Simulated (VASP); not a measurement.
# CdSe (P6_3mc) in VASP: single point with PBE

Aim: the single point of CdSe with PBE.

All numbers are computed with VASP 6.6.1; they aren't measurements. Logs are shortened: lines on timing, memory, paths and dates and some standing lists are left out, and cuts for length are marked.

### 1 The cell of the first run

It takes space group P6_3mc (No. 186, hexagonal). Conventional cell: a = 4.386 Å, b = 4.386 Å, c = 7.020 Å, α = 90.00°, β = 90.00°, γ = 120.00°. Cd (site symmetry 3m) has 4 Se at 2.66 to 2.70 Å within 3.5 Å. Within 3.5 Å of Se (site symmetry 3m) lie 4 Cd at 2.66 to 2.70 Å.

### 2 Single point, PBE

Input file INCAR:

```
SYSTEM = CdSe
PREC     = Accurate       ! precision mode
ENCUT    = 500            ! plane-wave cutoff, eV
EDIFF    = 1E-6           ! SCF threshold, eV
ISMEAR   = -1             ! smearing method
SIGMA    = 0.05           ! smearing width, eV
LREAL    = .FALSE.        ! projectors in reciprocal space
LASPH    = .TRUE.         ! aspherical terms in the spheres
NELM     = 120            ! most SCF steps
ALGO     = Normal         ! electronic algorithm
ISIF     = 2              ! what is computed and relaxed
LWAVE    = .FALSE.        ! write WAVECAR
LCHARG   = .FALSE.        ! write CHGCAR
GGA      = PE             ! functional
NBANDS   = 26             ! bands
GGA_COMPAT= .FALSE.
```

Input file KPOINTS:

```
regular mesh
0
G
  6 6 4
  0 0 0
```

Input file POSCAR:

```
CdSe
1.0
    4.3860000000      0.0000000000      0.0000000000
   -2.1930000000      3.7983871800      0.0000000000
    0.0000000000      0.0000000000      7.0200000000
Cd Se
2 2
Direct
    0.3333333333      0.6666666667      0.0000000000
    0.6666666667      0.3333333333      0.5000000000
    0.3333333333      0.6666666667      0.3850000000
    0.6666666667      0.3333333333      0.8850000000
```

Potentials or basis: VASP PAW PBE potentials, release 64 (Cd, Se).

Run with:

```bash
$ cat potpaw_PBE.64/Cd/POTCAR potpaw_PBE.64/Se/POTCAR > POTCAR
$ mpirun -np 1 vasp_std > vasp.out
```

OUTCAR:

```text
SYSTEM = CdSe
   PREC = Accurate
   ENCUT = 500
   EDIFF = 1E-6
   ISMEAR = -1
   LREAL = .FALSE.
   LASPH = .TRUE.
   NELM = 120
   ISIF = 2
   GGA = PE

 ion  position               nearest neighbor table
   1  0.333  0.667  0.000-   4 2.66   4 2.66   4 2.66   3 2.70
   2  0.667  0.333  0.500-   3 2.66   3 2.66   3 2.66   4 2.70
   3  0.333  0.667  0.385-   2 2.66   2 2.66   2 2.66   1 2.70
   4  0.667  0.333  0.885-   1 2.66   1 2.66   1 2.66   2 2.70

  LATTYP: Found a hexagonal cell.
 ALAT       =     4.3860000000
 C/A-ratio  =     1.6005471956

  Lattice vectors:

 A1 = (   4.3860000000,   0.0000000000,   0.0000000000)
 A2 = (  -2.1930000000,   3.7983871800,   0.0000000000)
 A3 = (   0.0000000000,   0.0000000000,   7.0200000000)

Analysis of symmetry for initial positions (statically):
=====================================================================
 Subroutine PRICEL returns:
 Original cell was already a primitive cell.

 Routine SETGRP: Setting up the symmetry group for a
 hexagonal supercell.

 Subroutine GETGRP returns: Found 12 space group operations
 (whereof  6 operations were pure point group operations)
 out of a pool of 24 trial point group operations.

The static configuration has the point symmetry C_3v.
 The point group associated with its full space group is C_6v.

Analysis of symmetry for dynamics (positions and initial velocities):
=====================================================================
 Subroutine PRICEL returns:
 Original cell was already a primitive cell.

 Routine SETGRP: Setting up the symmetry group for a
 hexagonal supercell.

 Subroutine GETGRP returns: Found 12 space group operations
 (whereof  6 operations were pure point group operations)
 out of a pool of 24 trial point group operations.

The dynamic configuration has the point symmetry C_3v.
 The point group associated with its full space group is C_6v.

 Subroutine INISYM returns: Found 12 space group operations
 (whereof  6 operations are pure point group operations),
 and found     1 'primitive' translations

----------------------------------------------------------------------------------------

                                     Primitive cell

  volume of cell :     116.9513

  direct lattice vectors                    reciprocal lattice vectors
     4.386000000  0.000000000  0.000000000     0.227998176  0.131634817  0.000000000
    -2.193000000  3.798387180  0.000000000     0.000000000  0.263269633  0.000000000
     0.000000000  0.000000000  7.020000000     0.000000000  0.000000000  0.142450142

  length of vectors
     4.386000000  4.385999791  7.020000000     0.263269621  0.263269633  0.142450142

  position of ions in fractional coordinates (direct lattice)
     0.333333333  0.666666667  0.000000000
     0.666666667  0.333333333  0.500000000
     0.333333333  0.666666667  0.385000000
     0.666666667  0.333333333  0.885000000

  ion indices of the primitive-cell ions
   primitive index   ion index
                 1           1
                 2           2
                 3           3
                 4           4

----------------------------------------------------------------------------------------

 KPOINTS: regular mesh

Automatic generation of k-mesh.
 Grid dimensions read from file:
 generate k-points for:    6    6    4

 Generating k-lattice:

  Cartesian coordinates                     Fractional coordinates (reciprocal lattice)
     0.037999696  0.021939136  0.000000000     0.166666667  0.000000000  0.000000000
     0.000000000  0.043878272  0.000000000     0.000000000  0.166666667  0.000000000
     0.000000000  0.000000000  0.035612536     0.000000000  0.000000000  0.250000000

  Length of vectors
     0.043878270  0.043878272  0.035612536

  Shift w.r.t. Gamma in fractional coordinates (k-lattice)
     0.000000000  0.000000000  0.000000000

 Subroutine IBZKPT returns following result:
 ===========================================

 Found     21 irreducible k-points:

 Following reciprocal coordinates:
            Coordinates               Weight
  0.000000  0.000000  0.000000      1.000000
  0.166667 -0.000000  0.000000      6.000000
  0.333333 -0.000000  0.000000      6.000000
  0.500000 -0.000000  0.000000      3.000000
  0.166667  0.166667  0.000000      6.000000
  0.333333  0.166667  0.000000     12.000000
[... 13 lines left out ...]
  0.333333  0.166667  0.500000     12.000000
  0.333333  0.333333  0.500000      2.000000
   k-points           NKPTS =     21   k-points in BZ     NKDIM =     21   number of bands    NBANDS=     26
   number of dos      NEDOS =    301   number of ions     NIONS =      4
   total plane-waves  NPLWV =  55296
   dimension x,y,z NGX =    32 NGY =   32 NGZ =   54
   dimension x,y,z NGXF=    64 NGYF=   64 NGZF=  108
   ions per type =               2   2
   NGX,Y,Z   is equivalent  to a cutoff of  12.13, 12.13, 12.79 a.u.
   NGXF,Y,Z  is equivalent  to a cutoff of  24.26, 24.26, 25.58 a.u.
 SYSTEM =  CdSe
   PREC   = accura    normal or accurate (medium, high low for compatibility)
   ISTART =      0    job   : 0-new  1-cont  2-samecut
   ICHARG =      2    charge: 1-file 2-atom 10-const
   ISPIN  =      1    spin polarized calculation?
   LNONCOLLINEAR =      F non collinear calculations
   LSORBIT =      F    spin-orbit coupling
   LASPH  =      T    aspherical Exc in radial PAW
   ENCUT  =  500.0 eV  36.75 Ry    6.06 a.u.   8.00  8.00 12.80*2*pi/ulx,y,z
   NELM   =    120;   NELMIN=  2; NELMDL= -5     # of ELM steps
   EDIFF  = 0.1E-05   stopping-criterion for ELM
   LREAL  =      F    real-space projection
   EDIFFG = 0.1E-04   stopping-criterion for IOM
   NSW    =      0    number of steps for IOM
   IBRION =     -1    ionic relax: 0-MD 1-quasi-New 2-CG
   NFREE  =      0    steps in history (QN), initial steepest desc. (CG)
   ISIF   =      2    stress and relaxation
   ISYM   =      2    0-nonsym 1-usesym 2-fastsym
   POTIM  = 0.5000    time-step for ionic-motion
   TEBEG  =    0.0;   TEEND  =   0.0 temperature during run
   PSTRESS=    0.0 pullay stress
   NELECT =      36.0000    total number of electrons
   NUPDOWN=      -1.0000    fix difference up-down
   EMIN   =  10.00;   EMAX   =-10.00  energy-range for DOS
   EFERMI =   0.00;   METHOD = LEGACY
   ISMEAR =    -1;   SIGMA  =   0.05  broadening in eV -4-tet -1-fermi 0-gaus
   EFERMI_NEDOS =   21; number of points for ismear=-14 and -15
   IALGO  =     38    algorithm
   IMIX   =      4    mixing-type and parameters
     AMIX     =   0.40;   BMIX     =  1.00
     AMIX_MAG =   1.60;   BMIX_MAG =  1.00
  volume/ion in A,a.u.               =      29.24       197.31
  Fermi-wavevector in a.u.,A,eV,Ry     =   1.105369  2.088845 16.624156  1.221841
  Thomas-Fermi vector in A             =   2.241855
   LORBIT       =      0    0 simple, 1 ext, 2 COOP (PROOUT), +10 PAW based schemes
   GGA     = PE    functional components
   LHFCALC =     F    Hartree Fock is set to
   AEXX    =    0.0000 exact exchange contribution
   IVDW    =     0    specifies the selected vdW correction
   LEPSILON=     F    determine dielectric tensor
   LRPA    =     F    only Hartree local field effects (RPA)
 non-spin polarized calculation
  energy-cutoff  :      500.00
  volume of cell :      116.95
 maximum number of plane-waves:      2994
 NGX is ok and might be reduce to    32

 number of electron      36.0000003 magnetization

 Free energy of the ion-electron system (eV)
  ---------------------------------------------------
  ext. energy  EPLUGINS =         0.00000000
  ---------------------------------------------------
  free energy    TOTEN  =       -10.97313929 eV

  energy without entropy =      -10.97309169  energy(sigma->0) =      -10.97311549

 E-fermi :   0.9680     XC(G=0):  -8.7026

 val. band max:        0.6658190716   @ k =   0.0000   0.0000   0.0000
 cond. band min:       1.2351134643   @ k =   0.0000   0.0000   0.0000
 fundamental gap:      0.5692943927
 Fermi energy:         0.9680272290

 k-point     1 :       0.0000    0.0000    0.0000
  band No.  band energies     occupation
      1     -11.7419      2.00000
      2     -11.3920      2.00000
      3      -7.1666      2.00000
      4      -7.1666      2.00000
      5      -7.1316      2.00000
      6      -7.1128      2.00000
[... 18 lines left out ...]
     25       7.5501      0.00000
     26       8.3269      0.00000

 k-point     2 :       0.1667   -0.0000    0.0000
  band No.  band energies     occupation
      1     -11.6668      2.00000
      2     -11.3589      2.00000
      3      -7.1377      2.00000
      4      -7.1293      2.00000
      5      -7.0859      2.00000
      6      -7.0750      2.00000
[... 18 lines left out ...]
     25       7.8741      0.00000
     26       8.1619      0.00000

 k-point     3 :       0.3333   -0.0000    0.0000
  band No.  band energies     occupation
      1     -11.5030      2.00000
      2     -11.3039      2.00000
      3      -7.0895      2.00000
      4      -7.0888      2.00000
      5      -6.9995      2.00000
      6      -6.9853      2.00000
[... 18 lines left out ...]
     25       8.4709      0.00000
     26       8.7553      0.00000

 k-point     4 :       0.5000   -0.0000    0.0000
  band No.  band energies     occupation
      1     -11.4043      2.00000
      2     -11.2922      2.00000
      3      -7.0770      2.00000
      4      -7.0723      2.00000
      5      -6.9633      2.00000
      6      -6.9303      2.00000
[... 18 lines left out ...]
     25       8.4866      0.00000
     26       9.9810      0.00000
[... 409 lines left out ...]
      1     -11.4256      2.00000
      2     -11.4256      2.00000
      3      -7.0712      2.00000
      4      -7.0712      2.00000
      5      -7.0500      2.00000
      6      -7.0500      2.00000
[... 18 lines left out ...]
     25       8.1160      0.00000
     26       8.1160      0.00000

 k-point    20 :       0.3333    0.1667    0.5000
  band No.  band energies     occupation
      1     -11.3416      2.00000
      2     -11.3416      2.00000
      3      -7.0383      2.00000
      4      -7.0383      2.00000
      5      -7.0168      2.00000
      6      -7.0168      2.00000
[... 18 lines left out ...]
     25       8.5038      0.00000
     26       8.5038      0.00000

 k-point    21 :       0.3333    0.3333    0.5000
  band No.  band energies     occupation
      1     -11.3143      2.00000
      2     -11.3143      2.00000
      3      -7.0190      2.00000
      4      -7.0190      2.00000
      5      -7.0116      2.00000
      6      -7.0116      2.00000
[... 18 lines left out ...]
     25       9.1391      0.00000
     26       9.1391      0.00000

------------------------ aborting loop because EDIFF is reached ----------------------------------------

  FORCE on cell =-STRESS in cart. coord.  units (eV):
  Direction    XX          YY          ZZ          XY          YZ          ZX
  --------------------------------------------------------------------------------------
  -------------------------------------------------------------------------------------
  Total        0.8237513      0.8237512      0.7186947      0.0000000      0.0000000      0.0000000
  in kB       11.2850048     11.2850034      9.8457777      0.0000000      0.0000000      0.0000000
  external PRESSURE =      10.8052620 kB  Pullay stress =       0.0000000 kB

 VOLUME and BASIS-vectors are now :
 -----------------------------------------------------------------------------
  energy-cutoff  :      500.00
  volume of cell :      116.95
      direct lattice vectors                 reciprocal lattice vectors
     4.386000000  0.000000000  0.000000000     0.227998176  0.131634817  0.000000000
    -2.193000000  3.798387180  0.000000000     0.000000000  0.263269633  0.000000000
     0.000000000  0.000000000  7.020000000     0.000000000  0.000000000  0.142450142

 POSITION                                       TOTAL-FORCE (eV/Angst)
 -----------------------------------------------------------------------------------
     -0.00000      2.53226      0.00000        -0.000000      0.000000      0.142045
      2.19300      1.26613      3.51000         0.000000      0.000000      0.142045
     -0.00000      2.53226      2.70270        -0.000000      0.000000     -0.142045
      2.19300      1.26613      6.21270        -0.000000     -0.000000     -0.142045
 -----------------------------------------------------------------------------------
    total drift:                               -0.000000     -0.000000     -0.000471

  FREE ENERGIE OF THE ION-ELECTRON SYSTEM (eV)
  ---------------------------------------------------
  free  energy   TOTEN  =       -10.9731392938 eV

  energy  without entropy=      -10.9730916930  energy(sigma->0) =      -10.97311549
```

Wall time 62 s (1 thread of Intel Xeon (Emerald Rapids), shared host); peak memory 0.24 GiB.

Results:

```
Free energy            : -10.9731 eV
Pressure               : 1.1 GPa
Largest force          : 0.142 eV/Å
Band gap on the k mesh : 0.57 eV
```

Forces on the atoms (eV/Å):
```
Cd   0.000  0.000  0.142
Cd   0.000  0.000  0.142
Se   0.000  0.000 -0.142
Se   0.000  0.000 -0.142
```

Caveat: semilocal functionals underestimate gaps, and a narrow one can read as zero.
